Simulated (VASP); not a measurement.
# Rh (Fm-3m) in VASP: a series of runs

Runs on Rh. Level: PBEsol. Tasks: relaxation of cell and atoms, single point.

Program: VASP 6.6.1. These are calculated values, not measurements. Logs are shortened: lines on timing, memory, paths and dates and some standing lists are left out, and cuts for length are marked.

### Step 1. The cell of the first run

It takes space group Fm-3m (No. 225, cubic). The conventional cell has a = 3.756 Å, b = 3.756 Å, c = 3.756 Å, α = 90.00°, β = 90.00°, γ = 90.00°. Within 3.5 Å of Rh (site symmetry m-3m) lie 12 Rh at 2.66 Å.

### Step 2. Relaxation of cell and atoms, PBEsol, target pressure 18 GPa, at which the enthalpy is minimised

INCAR reads:

```
SYSTEM = Rh
PREC = Accurate
ENCUT = 500
EDIFF = 1E-7
ISMEAR = -1
SIGMA = 0.15
LREAL = .FALSE.
LASPH = .TRUE.
NELM = 120
ALGO = Normal
ISIF = 3
LWAVE = .FALSE.
LCHARG = .FALSE.
GGA = PS
IBRION = 2
NSW = 80
EDIFFG = -0.001
PSTRESS = 180.0
GGA_COMPAT = .FALSE.
NELMIN = 4
```

KPOINTS reads:

```
regular mesh
0
G
  20 20 20
  0 0 0
```

POSCAR reads:

```
Rh
1.0
    0.0000000000      1.8777731661      1.8777731661
    1.8777731661      0.0000000000      1.8777731661
    1.8777731661      1.8777731661      0.0000000000
Rh
1
Direct
    0.0000000000      0.0000000000      0.0000000000
```

Potentials or basis: VASP PAW PBE potentials, release 64 (Rh_pv).

Started as:

```
$ cat potpaw_PBE.64/Rh_pv/POTCAR > POTCAR
$ mpirun -np 1 vasp_std > vasp.out
```

OUTCAR:

```text
SYSTEM = Rh
   PREC = Accurate
   ENCUT = 500
   EDIFF = 1E-7
   ISMEAR = -1
   LREAL = .FALSE.
   LASPH = .TRUE.
   NELM = 120
   ISIF = 3
   GGA = PS
   IBRION = 2
   NSW = 80
   EDIFFG = -0.001
   PSTRESS = 180.0
   NELMIN = 4

 ion  position               nearest neighbor table
   1  0.000  0.000  0.000-

  LATTYP: Found a face centered cubic cell.
 ALAT       =     3.7555463322

  Lattice vectors:

 A1 = (   0.0000000000,   1.8777731661,   1.8777731661)
 A2 = (   1.8777731661,   0.0000000000,   1.8777731661)
 A3 = (   1.8777731661,   1.8777731661,   0.0000000000)

Analysis of symmetry for initial positions (statically):
=====================================================================
 Subroutine PRICEL returns:
 Original cell was already a primitive cell.

 Routine SETGRP: Setting up the symmetry group for a
 face centered cubic supercell.

 Subroutine GETGRP returns: Found 48 space group operations
 (whereof 48 operations were pure point group operations)
 out of a pool of 48 trial point group operations.

The static configuration has the point symmetry O_h .

Analysis of symmetry for dynamics (positions and initial velocities):
=====================================================================
 Subroutine PRICEL returns:
 Original cell was already a primitive cell.

 Routine SETGRP: Setting up the symmetry group for a
 face centered cubic supercell.

 Subroutine GETGRP returns: Found 48 space group operations
 (whereof 48 operations were pure point group operations)
 out of a pool of 48 trial point group operations.

The dynamic configuration has the point symmetry O_h .

 Subroutine INISYM returns: Found 48 space group operations
 (whereof 48 operations are pure point group operations),
 and found     1 'primitive' translations

----------------------------------------------------------------------------------------

                                     Primitive cell

  volume of cell :      13.2422

  direct lattice vectors                    reciprocal lattice vectors
     0.000000000  1.877773166  1.877773166    -0.266272843  0.266272843  0.266272843
     1.877773166  0.000000000  1.877773166     0.266272843 -0.266272843  0.266272843
     1.877773166  1.877773166  0.000000000     0.266272843  0.266272843 -0.266272843

  length of vectors
     2.655572279  2.655572279  2.655572279     0.461198093  0.461198093  0.461198093

  position of ions in fractional coordinates (direct lattice)
     0.000000000  0.000000000  0.000000000

  ion indices of the primitive-cell ions
   primitive index   ion index
                 1           1

----------------------------------------------------------------------------------------

 KPOINTS: regular mesh

Automatic generation of k-mesh.
 Grid dimensions read from file:
 generate k-points for:   20   20   20

 Generating k-lattice:

  Cartesian coordinates                     Fractional coordinates (reciprocal lattice)
    -0.013313642  0.013313642  0.013313642     0.050000000  0.000000000  0.000000000
     0.013313642 -0.013313642  0.013313642     0.000000000  0.050000000  0.000000000
     0.013313642  0.013313642 -0.013313642     0.000000000  0.000000000  0.050000000

  Length of vectors
     0.023059905  0.023059905  0.023059905

  Shift w.r.t. Gamma in fractional coordinates (k-lattice)
     0.000000000  0.000000000  0.000000000

 Subroutine IBZKPT returns following result:
 ===========================================

 Found    256 irreducible k-points:

 Following reciprocal coordinates:
            Coordinates               Weight
  0.000000  0.000000  0.000000      1.000000
  0.050000  0.000000  0.000000      8.000000
  0.100000  0.000000  0.000000      8.000000
  0.150000  0.000000  0.000000      8.000000
  0.200000  0.000000  0.000000      8.000000
  0.250000  0.000000  0.000000      8.000000
[... 16 lines left out ...]
 -0.400000  0.050000  0.000000     24.000000
 -0.350000  0.050000  0.000000     24.000000
 [... further k-points ...]
   k-points           NKPTS =    256   k-points in BZ     NKDIM =    256   number of bands    NBANDS=     11
   number of dos      NEDOS =    301   number of ions     NIONS =      1
   total plane-waves  NPLWV =   8000
   dimension x,y,z NGX =    20 NGY =   20 NGZ =   20
   dimension x,y,z NGXF=    40 NGYF=   40 NGZF=   40
   ions per type =               1
   NGX,Y,Z   is equivalent  to a cutoff of  12.52, 12.52, 12.52 a.u.
   NGXF,Y,Z  is equivalent  to a cutoff of  25.04, 25.04, 25.04 a.u.
 SYSTEM =  Rh
   PREC   = accura    normal or accurate (medium, high low for compatibility)
   ISTART =      0    job   : 0-new  1-cont  2-samecut
   ICHARG =      2    charge: 1-file 2-atom 10-const
   ISPIN  =      1    spin polarized calculation?
   LNONCOLLINEAR =      F non collinear calculations
   LSORBIT =      F    spin-orbit coupling
   LASPH  =      T    aspherical Exc in radial PAW
   ENCUT  =  500.0 eV  36.75 Ry    6.06 a.u.   4.84  4.84  4.84*2*pi/ulx,y,z
   NELM   =    120;   NELMIN=  4; NELMDL= -5     # of ELM steps
   EDIFF  = 0.1E-06   stopping-criterion for ELM
   LREAL  =      F    real-space projection
   EDIFFG = -.1E-02   stopping-criterion for IOM
   NSW    =     80    number of steps for IOM
   IBRION =      2    ionic relax: 0-MD 1-quasi-New 2-CG
   NFREE  =      1    steps in history (QN), initial steepest desc. (CG)
   ISIF   =      3    stress and relaxation
   ISYM   =      2    0-nonsym 1-usesym 2-fastsym
   POTIM  = 0.5000    time-step for ionic-motion
   TEBEG  =    0.0;   TEEND  =   0.0 temperature during run
   PSTRESS=  180.0 pullay stress
   NELECT =      15.0000    total number of electrons
   NUPDOWN=      -1.0000    fix difference up-down
   EMIN   =  10.00;   EMAX   =-10.00  energy-range for DOS
   EFERMI =   0.00;   METHOD = LEGACY
   ISMEAR =    -1;   SIGMA  =   0.15  broadening in eV -4-tet -1-fermi 0-gaus
   EFERMI_NEDOS =   21; number of points for ismear=-14 and -15
   IALGO  =     38    algorithm
   IMIX   =      4    mixing-type and parameters
     AMIX     =   0.40;   BMIX     =  1.00
     AMIX_MAG =   1.60;   BMIX_MAG =  1.00
  volume/ion in A,a.u.               =      13.24        89.36
  Fermi-wavevector in a.u.,A,eV,Ry     =   1.706549  3.224910 39.624381  2.912310
  Thomas-Fermi vector in A             =   2.785565
   LORBIT       =      0    0 simple, 1 ext, 2 COOP (PROOUT), +10 PAW based schemes
   GGA     = PS    functional components
   LHFCALC =     F    Hartree Fock is set to
   AEXX    =    0.0000 exact exchange contribution
   IVDW    =     0    specifies the selected vdW correction
   LEPSILON=     F    determine dielectric tensor
   LRPA    =     F    only Hartree local field effects (RPA)
 conjugate gradient relaxation of ions
 non-spin polarized calculation
  energy-cutoff  :      500.00
  volume of cell :       13.24
 maximum number of plane-waves:       344
   NGX =  9   NGY =  9   NGZ =  9

--------------------------------------- Ionic step        1  -------------------------------------------

 number of electron      15.0000002 magnetization

 Free energy of the ion-electron system (eV)
  ---------------------------------------------------
  ext. energy  EPLUGINS =         0.00000000
  ---------------------------------------------------
  free energy    TOTEN  =        -8.17918666 eV

  energy without entropy =       -8.08435548  energy(sigma->0) =       -8.13177107

------------------------ aborting loop because EDIFF is reached ----------------------------------------

  FORCE on cell =-STRESS in cart. coord.  units (eV):
  Direction    XX          YY          ZZ          XY          YZ          ZX
  --------------------------------------------------------------------------------------
  -------------------------------------------------------------------------------------
  Total        0.5760902      0.5760902      0.5760902      0.0000000      0.0000000      0.0000000
  in kB       69.7014271     69.7014271     69.7014271      0.0000000      0.0000000      0.0000000
  external PRESSURE =    -110.2985729 kB  Pullay stress =     180.0000000 kB

 VOLUME and BASIS-vectors are now :
 -----------------------------------------------------------------------------
  energy-cutoff  :      500.00
  volume of cell :       13.24
      direct lattice vectors                 reciprocal lattice vectors
     0.000000000  1.877773166  1.877773166    -0.266272843  0.266272843  0.266272843
     1.877773166  0.000000000  1.877773166     0.266272843 -0.266272843  0.266272843
     1.877773166  1.877773166  0.000000000     0.266272843  0.266272843 -0.266272843
[... 192 lines left out ...]
  FREE ENERGIE OF THE ION-ELECTRON SYSTEM (eV)
  ---------------------------------------------------
  free  energy   TOTEN  =        -8.1493063915 eV

  energy  without entropy=       -8.0595512794  energy(sigma->0) =       -8.10442884

  enthalpy is  TOTEN    =        -6.7059774727 eV   P V=        1.4433289188

--------------------------------------- Ionic step        7  -------------------------------------------

 number of electron      14.9999994 magnetization

 Free energy of the ion-electron system (eV)
  ---------------------------------------------------
  ext. energy  EPLUGINS =         0.00000000
  ---------------------------------------------------
  free energy    TOTEN  =        -8.14767040 eV

  energy without entropy =       -8.05810242  energy(sigma->0) =       -8.10288641

 E-fermi :  13.0578     XC(G=0): -14.6665

 val. band max:       13.0368047468   @ k =   0.3500   0.1000   0.0000
 cond. band min:      13.0636733886   @ k =  -0.3000   0.2500   0.1000
 fundamental gap:      0.0268686418
 Fermi energy:        13.0577738963

 k-point     1 :       0.0000    0.0000    0.0000
  band No.  band energies     occupation
      1     -33.3770      2.00000
      2     -33.3770      2.00000
      3     -33.3770      2.00000
      4       4.4952      2.00000
      5       9.6299      2.00000
      6       9.6299      2.00000
      7       9.6299      2.00000
      8      11.9832      1.99845
      9      11.9832      1.99845
     10      28.9250      0.00000
     11      33.2509      0.00000

 k-point     2 :       0.0500    0.0000    0.0000
  band No.  band energies     occupation
      1     -33.4009      2.00000
      2     -33.3802      2.00000
      3     -33.3802      2.00000
      4       4.6037      2.00000
      5       9.5781      2.00000
      6       9.6740      2.00000
      7       9.6740      2.00000
      8      11.9566      1.99870
      9      11.9566      1.99870
     10      29.0942      0.00000
     11      33.2496      0.00000
[... 295 lines left out ...]
 k-point    24 :      -0.3500    0.0500    0.0000
  band No.  band energies     occupation
      1     -34.1569      2.00000
      2     -33.5089      2.00000
      3     -33.4777      2.00000
      4       6.5543      2.00000
      5       9.6936      2.00000
      6       9.7882      2.00000
      7      11.2445      1.99999
      8      12.8611      1.57534
      9      13.6890      0.02930
     10      25.0766      0.00000
     11      29.5183      0.00000

 [... further k-points ...]

------------------------ aborting loop because EDIFF is reached ----------------------------------------

  FORCE on cell =-STRESS in cart. coord.  units (eV):
  Direction    XX          YY          ZZ          XY          YZ          ZX
  --------------------------------------------------------------------------------------
  -------------------------------------------------------------------------------------
  Total        1.4425198      1.4425198      1.4425198      0.0000000      0.0000000      0.0000000
  in kB      180.1057133    180.1057133    180.1057133      0.0000000      0.0000000      0.0000000
  external PRESSURE =       0.1057133 kB  Pullay stress =     180.0000000 kB

 VOLUME and BASIS-vectors are now :
 -----------------------------------------------------------------------------
  energy-cutoff  :      500.00
  volume of cell :       12.83
      direct lattice vectors                 reciprocal lattice vectors
    -0.000000000  1.858196455  1.858196455    -0.269078115  0.269078115  0.269078115
     1.858196455  0.000000000  1.858196455     0.269078115 -0.269078115  0.269078115
     1.858196455  1.858196455  0.000000000     0.269078115  0.269078115 -0.269078115

 POSITION                                       TOTAL-FORCE (eV/Angst)
 -----------------------------------------------------------------------------------
      0.00000      0.00000      0.00000         0.000000     -0.000000     -0.000000
 -----------------------------------------------------------------------------------
    total drift:                                0.000000     -0.000000      0.000000

  FREE ENERGIE OF THE ION-ELECTRON SYSTEM (eV)
  ---------------------------------------------------
  free  energy   TOTEN  =        -8.1476703958 eV

  energy  without entropy=       -8.0581024159  energy(sigma->0) =       -8.10288641

  enthalpy is  TOTEN    =        -6.7059972796 eV   P V=        1.4416731162

 reached required accuracy - stopping structural energy minimisation
```

Run time: 2.1 min. Hardware: 1 thread of Intel Xeon (Emerald Rapids), shared host; peak memory 0.16 GiB.

Results:

```
Free energy                                                : -8.1477 eV
Relaxed volume                                             : 12.83 Å³/atom
Relaxed cell                                               : a = 2.628 Å, b = 2.628 Å, c = 2.628 Å, α = 60.00°, β = 60.00°, γ = 60.00°
Space group after relaxing (to 0.1 Å)                      : Fm-3m (No. 225)
Energy change on relaxing (the run minimises the enthalpy) : +31.5 meV/atom
Ionic steps                                                : 7
Pressure after relaxing                                    : 18.0 GPa
Band gap on the k mesh                                     : zero (an odd number of electrons rules out a gap without spin polarisation)
```

The path:
| step | energy change (eV) | largest force (eV/Å) | pressure (GPa) | volume (Å³) |
| --- | --- | --- | --- | --- |
| 1 | 0.0000 | 0.0000 | 6.97 | 13.24 |
| 2 | 0.3517 | 0.0000 | 68.09 | 11.57 |
| 3 | 0.0296 | 0.0000 | 17.50 | 12.85 |
| 4 | 0.0312 | 0.0000 | 17.93 | 12.84 |
| 5 | 0.0321 | 0.0000 | 18.16 | 12.83 |
| 6 | 0.0299 | 0.0000 | 17.57 | 12.85 |
| 7 | 0.0315 | 0.0000 | 18.01 | 12.83 |

Final structure:
```yaml
crystal:
  lattice:
    - [0.00000, 1.85820, 1.85820]
    - [1.85820, 0.00000, 1.85820]
    - [1.85820, 1.85820, 0.00000]
  atoms:
    - { symbol: Rh, position: [0.00000, 0.00000, 0.00000] }
```

Levels at points of the mesh, in eV from the Fermi level:
```tsv
k point	band 4	band 5	band 6	band 7	band 8	band 9	band 10	band 11
(0.00, 0.00, 0.00)	-8.56	-3.43	-3.43	-3.43	-1.07	-1.07	15.87	20.19
(0.50, 0.00, 0.00)	-6.75	-3.52	-3.52	0.59	0.68	0.68	9.35	15.40
(0.50, 0.50, 0.00)	-7.02	-6.62	0.65	1.14	1.14	3.29	13.16	13.65
```

Caveat: the cell is relaxed towards a set pressure, so the run minimises the enthalpy, not the energy; the PAW data sets were made with another functional, which shifts forces and pressure a little.

(Continued in part 2 of 2.)

The gap in the log of VASP goes by the Fermi energy; the results here count the filled bands.